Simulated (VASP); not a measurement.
# Zn4O (I4/mmm) in VASP: single point with PBE

Aim: the single point of Zn4O with PBE.

Everything below comes from runs of VASP 6.6.1. Logs are shortened: lines on timing, memory, paths and dates and some standing lists are left out, and cuts for length are marked.

## 1. The cell of the first run

Symmetry: I4/mmm, No. 139, tetragonal system. The conventional cell has a = 7.077 Å, b = 7.077 Å, c = 2.786 Å, α = 90.00°, β = 90.00°, γ = 90.00°. Zn (site symmetry m2m) has 2 O at 2.36 Å and 8 Zn at 2.69 to 2.79 Å within 3.1 Å. O (site symmetry 4/mmm) has 8 Zn at 2.36 Å and 2 O at 2.79 Å within 3.1 Å.

The cell was generated, and may not be a known phase.

## 2. Single point, PBE

File INCAR:

```
SYSTEM = Zn4O
  PREC = Accurate
  ENCUT = 600
  EDIFF = 1E-6
  ISMEAR = 0
  SIGMA = 0.2
  LREAL = .False.
  LASPH = .True.
  NELM = 120
  ALGO = Normal
  ISIF = 2
  LWAVE = .False.
  LCHARG = .False.
  GGA = PE
  NBANDS = 35
  GGA_COMPAT = .False.
```

File KPOINTS:

```
regular mesh
0
Gamma
  5 5 5
  0 0 0
```

File POSCAR:

```
Zn4O
1.0
   -3.5384250715      3.5384250715      1.3929542423
    3.5384250715     -3.5384250715      1.3929542423
    3.5384250715      3.5384250715     -1.3929542423
Zn O
4 1
Direct
    0.0000000000      0.2687130834      0.2687130834
    0.0000000000      0.7312869166      0.7312869166
    0.2687130834      0.0000000000      0.2687130834
    0.7312869166      0.0000000000      0.7312869166
    0.5000000000      0.5000000000      0.0000000000
```

Potentials or basis: VASP PAW PBE potentials, release 64 (Zn, O).

The run is started by

```
> cat potpaw_PBE.64/Zn/POTCAR potpaw_PBE.64/O/POTCAR > POTCAR
> mpirun -np 1 vasp_std > vasp.out
```

OUTCAR:

```text
SYSTEM = Zn4O
   PREC = Accurate
   ENCUT = 600
   EDIFF = 1E-6
   ISMEAR = 0
   LREAL = .False.
   LASPH = .True.
   NELM = 120
   ISIF = 2
   GGA = PE

 ion  position               nearest neighbor table
   1  0.000  0.269  0.269-   5 2.36   5 2.36   4 2.69   3 2.69   3 2.70   4 2.70   3 2.70   4 2.70

   2  0.000  0.731  0.731-   5 2.36   5 2.36   4 2.69   3 2.69   4 2.70   4 2.70   3 2.70   3 2.70

   3  0.269  0.000  0.269-   5 2.36   5 2.36   2 2.69   1 2.69   1 2.70   2 2.70   1 2.70   2 2.70

   4  0.731  0.000  0.731-   5 2.36   5 2.36   2 2.69   1 2.69   2 2.70   1 2.70   2 2.70   1 2.70

   5  0.500  0.500  0.000-   3 2.36   1 2.36   2 2.36   4 2.36   3 2.36   1 2.36   2 2.36   4 2.36

  LATTYP: Found a body centered tetragonal cell.
 ALAT       =     7.0768501430
 C/A-ratio  =     0.3936650386

  Lattice vectors:

 A1 = (  -3.5384250715,   3.5384250715,   1.3929542423)
 A2 = (   3.5384250715,  -3.5384250715,   1.3929542423)
 A3 = (   3.5384250715,   3.5384250715,  -1.3929542423)

Analysis of symmetry for initial positions (statically):
=====================================================================
 Subroutine PRICEL returns:
 Original cell was already a primitive cell.

 Routine SETGRP: Setting up the symmetry group for a
 body centered tetragonal supercell.

 Subroutine GETGRP returns: Found 16 space group operations
 (whereof 16 operations were pure point group operations)
 out of a pool of 16 trial point group operations.

The static configuration has the point symmetry D_4h.

Analysis of symmetry for dynamics (positions and initial velocities):
=====================================================================
 Subroutine PRICEL returns:
 Original cell was already a primitive cell.

 Routine SETGRP: Setting up the symmetry group for a
 body centered tetragonal supercell.

 Subroutine GETGRP returns: Found 16 space group operations
 (whereof 16 operations were pure point group operations)
 out of a pool of 16 trial point group operations.

The dynamic configuration has the point symmetry D_4h.

 Subroutine INISYM returns: Found 16 space group operations
 (whereof 16 operations are pure point group operations),
 and found     1 'primitive' translations

----------------------------------------------------------------------------------------

                                     Primitive cell

  volume of cell :      69.7617

  direct lattice vectors                    reciprocal lattice vectors
    -3.538425071  3.538425071  1.392954242     0.000000000  0.141305804  0.358949336
     3.538425071 -3.538425071  1.392954242     0.141305804  0.000000000  0.358949336
     3.538425071  3.538425071 -1.392954242     0.141305804  0.141305804  0.000000000

  length of vectors
     5.194345531  5.194345531  5.194345531     0.385761527  0.385761527  0.199836585

  position of ions in fractional coordinates (direct lattice)
     0.000000000  0.268713083  0.268713083
     0.000000000  0.731286917  0.731286917
     0.268713083  0.000000000  0.268713083
     0.731286917  0.000000000  0.731286917
     0.500000000  0.500000000  0.000000000

  ion indices of the primitive-cell ions
   primitive index   ion index
                 1           1
                 2           2
                 3           3
                 4           4
                 5           5

----------------------------------------------------------------------------------------

 KPOINTS: regular mesh

Automatic generation of k-mesh.
 Grid dimensions read from file:
 generate k-points for:    5    5    5

 Generating k-lattice:

  Cartesian coordinates                     Fractional coordinates (reciprocal lattice)
     0.000000000  0.028261161  0.071789867     0.200000000  0.000000000  0.000000000
     0.028261161  0.000000000  0.071789867     0.000000000  0.200000000  0.000000000
     0.028261161  0.028261161  0.000000000     0.000000000  0.000000000  0.200000000

  Length of vectors
     0.077152305  0.077152305  0.039967317

  Shift w.r.t. Gamma in fractional coordinates (k-lattice)
     0.000000000  0.000000000  0.000000000

 Subroutine IBZKPT returns following result:
 ===========================================

 Found     18 irreducible k-points:

 Following reciprocal coordinates:
            Coordinates               Weight
  0.000000  0.000000  0.000000      1.000000
  0.200000  0.000000  0.000000      8.000000
  0.400000  0.000000 -0.000000      8.000000
  0.200000  0.200000  0.000000      8.000000
  0.400000  0.200000 -0.000000     16.000000
 -0.400000  0.200000  0.000000     16.000000
[... 10 lines left out ...]
 -0.400000  0.400000  0.400000      4.000000
 -0.400000 -0.400000  0.400000      2.000000
   k-points           NKPTS =     18   k-points in BZ     NKDIM =     18   number of bands    NBANDS=     35
   number of dos      NEDOS =    301   number of ions     NIONS =      5
   total plane-waves  NPLWV =  74088
   dimension x,y,z NGX =    42 NGY =   42 NGZ =   42
   dimension x,y,z NGXF=    84 NGYF=   84 NGZF=   84
   ions per type =               4   1
   NGX,Y,Z   is equivalent  to a cutoff of  13.44, 13.44, 13.44 a.u.
   NGXF,Y,Z  is equivalent  to a cutoff of  26.88, 26.88, 26.88 a.u.
 SYSTEM =  Zn4O
   PREC   = accura    normal or accurate (medium, high low for compatibility)
   ISTART =      0    job   : 0-new  1-cont  2-samecut
   ICHARG =      2    charge: 1-file 2-atom 10-const
   ISPIN  =      1    spin polarized calculation?
   LNONCOLLINEAR =      F non collinear calculations
   LSORBIT =      F    spin-orbit coupling
   LASPH  =      T    aspherical Exc in radial PAW
   ENCUT  =  600.0 eV  44.10 Ry    6.64 a.u.  10.37 10.37 10.37*2*pi/ulx,y,z
   NELM   =    120;   NELMIN=  2; NELMDL= -5     # of ELM steps
   EDIFF  = 0.1E-05   stopping-criterion for ELM
   LREAL  =      F    real-space projection
   EDIFFG = 0.1E-04   stopping-criterion for IOM
   NSW    =      0    number of steps for IOM
   IBRION =     -1    ionic relax: 0-MD 1-quasi-New 2-CG
   NFREE  =      0    steps in history (QN), initial steepest desc. (CG)
   ISIF   =      2    stress and relaxation
   ISYM   =      2    0-nonsym 1-usesym 2-fastsym
   POTIM  = 0.5000    time-step for ionic-motion
   TEBEG  =    0.0;   TEEND  =   0.0 temperature during run
   PSTRESS=    0.0 pullay stress
   NELECT =      54.0000    total number of electrons
   NUPDOWN=      -1.0000    fix difference up-down
   EMIN   =  10.00;   EMAX   =-10.00  energy-range for DOS
   EFERMI =   0.00;   METHOD = LEGACY
   ISMEAR =     0;   SIGMA  =   0.20  broadening in eV -4-tet -1-fermi 0-gaus
   EFERMI_NEDOS =   21; number of points for ismear=-14 and -15
   IALGO  =     38    algorithm
   IMIX   =      4    mixing-type and parameters
     AMIX     =   0.40;   BMIX     =  1.00
     AMIX_MAG =   1.60;   BMIX_MAG =  1.00
  volume/ion in A,a.u.               =      13.95        94.15
  Fermi-wavevector in a.u.,A,eV,Ry     =   1.503144  2.840529 30.741556  2.259441
  Thomas-Fermi vector in A             =   2.614292
   LORBIT       =      0    0 simple, 1 ext, 2 COOP (PROOUT), +10 PAW based schemes
   GGA     = PE    functional components
   LHFCALC =     F    Hartree Fock is set to
   AEXX    =    0.0000 exact exchange contribution
   IVDW    =     0    specifies the selected vdW correction
   LEPSILON=     F    determine dielectric tensor
   LRPA    =     F    only Hartree local field effects (RPA)
 non-spin polarized calculation
 Gauss-broadening in eV      SIGMA  =   0.20
  energy-cutoff  :      600.00
  volume of cell :       69.76
 maximum number of plane-waves:      2350
 NGX is ok and might be reduce to    42

 number of electron      54.0000007 magnetization

 Free energy of the ion-electron system (eV)
  ---------------------------------------------------
  ext. energy  EPLUGINS =         0.00000000
  ---------------------------------------------------
  free energy    TOTEN  =       -10.01313419 eV

  energy without entropy =       -9.96184449  energy(sigma->0) =       -9.98748934

 E-fermi :   2.9400     XC(G=0): -11.4372

 val. band max:        2.9301944499   @ k =  -0.4000   0.4000   0.0000
 cond. band min:       3.0449499261   @ k =   0.2000   0.2000   0.0000
 fundamental gap:      0.1147554762
 Fermi energy:         2.9399787629

 k-point     1 :       0.0000    0.0000    0.0000
  band No.  band energies     occupation
      1     -15.7680      2.00000
      2      -5.6875      2.00000
      3      -5.2954      2.00000
      4      -5.2954      2.00000
      5      -4.8476      2.00000
      6      -4.8348      2.00000
[... 27 lines left out ...]
     34      14.8638      0.00000
     35      15.5774      0.00000

 k-point     2 :       0.2000    0.0000    0.0000
  band No.  band energies     occupation
      1     -15.5270      2.00000
      2      -5.3912      2.00000
      3      -4.9392      2.00000
      4      -4.9384      2.00000
      5      -4.8842      2.00000
      6      -4.8002      2.00000
[... 27 lines left out ...]
     34      11.2361      0.00000
     35      11.3050      0.00000

 k-point     3 :       0.4000    0.0000   -0.0000
  band No.  band energies     occupation
      1     -15.0968      2.00000
      2      -5.3239      2.00000
      3      -4.9382      2.00000
      4      -4.8618      2.00000
      5      -4.8282      2.00000
      6      -4.7835      2.00000
[... 27 lines left out ...]
     34      10.4301      0.00000
     35      10.5354      0.00000
[... 495 lines left out ...]
 k-point    17 :      -0.4000    0.4000    0.4000
  band No.  band energies     occupation
      1     -15.7351      2.00000
      2      -5.3482      2.00000
      3      -5.0728      2.00000
      4      -4.9801      2.00000
      5      -4.9098      2.00000
      6      -4.6758      2.00000
[... 27 lines left out ...]
     34      11.6233      0.00000
     35      13.0839      0.00000

 k-point    18 :      -0.4000   -0.4000    0.4000
  band No.  band energies     occupation
      1     -15.5037      2.00000
      2      -4.8718      2.00000
      3      -4.8718      2.00000
      4      -4.8419      2.00000
      5      -4.7292      2.00000
      6      -4.6872      2.00000
[... 27 lines left out ...]
     34      10.4471      0.00000
     35      12.0404      0.00000

------------------------ aborting loop because EDIFF is reached ----------------------------------------

  FORCE on cell =-STRESS in cart. coord.  units (eV):
  Direction    XX          YY          ZZ          XY          YZ          ZX
  --------------------------------------------------------------------------------------
  -------------------------------------------------------------------------------------
  Total        0.2944247      0.2944247     -0.1363369      0.0000000      0.0000000      0.0000000
  in kB        6.7618885      6.7618885     -3.1311726      0.0000000      0.0000000      0.0000000
  external PRESSURE =       3.4642014 kB  Pullay stress =       0.0000000 kB

 VOLUME and BASIS-vectors are now :
 -----------------------------------------------------------------------------
  energy-cutoff  :      600.00
  volume of cell :       69.76
      direct lattice vectors                 reciprocal lattice vectors
    -3.538425071  3.538425071  1.392954242     0.000000000  0.141305804  0.358949336
     3.538425071 -3.538425071  1.392954242     0.141305804  0.000000000  0.358949336
     3.538425071  3.538425071 -1.392954242     0.141305804  0.141305804  0.000000000

 POSITION                                       TOTAL-FORCE (eV/Angst)
 -----------------------------------------------------------------------------------
      1.90164      0.00000      0.00000        -0.010568      0.000000      0.000000
      5.17521      0.00000      0.00000         0.010568      0.000000      0.000000
      0.00000      1.90164      0.00000         0.000000     -0.010568      0.000000
      0.00000      5.17521      0.00000         0.000000      0.010568      0.000000
      0.00000      0.00000      1.39295         0.000000      0.000000     -0.000000
 -----------------------------------------------------------------------------------
    total drift:                                0.000000      0.000000     -0.000000

  FREE ENERGIE OF THE ION-ELECTRON SYSTEM (eV)
  ---------------------------------------------------
  free  energy   TOTEN  =       -10.0131341867 eV

  energy  without entropy=       -9.9618444893  energy(sigma->0) =       -9.98748934
```

Wall time 1.8 min (1 thread of Intel Xeon 8481C, shared host); peak memory 0.26 GiB.

Results:

| Property | Result |
| --- | --- |
| Free energy | -10.0131 eV |
| Pressure | 0.3 GPa |
| Largest force | 0.011 eV/Å |
| Band gap on the k mesh | zero (bands 27 and 28 overlap by 2.04 eV) |

Forces on the atoms (eV/Å):
```
Zn  -0.011  0.000  0.000
Zn   0.011  0.000  0.000
Zn   0.000 -0.011  0.000
Zn   0.000  0.011  0.000
O    0.000  0.000  0.000
```

Caveat: the k points lie up to 0.48 Å⁻¹ apart, too coarse for converged energies and pressures of a metal.

The gap in the log of VASP goes by the Fermi energy; the results here count the filled bands.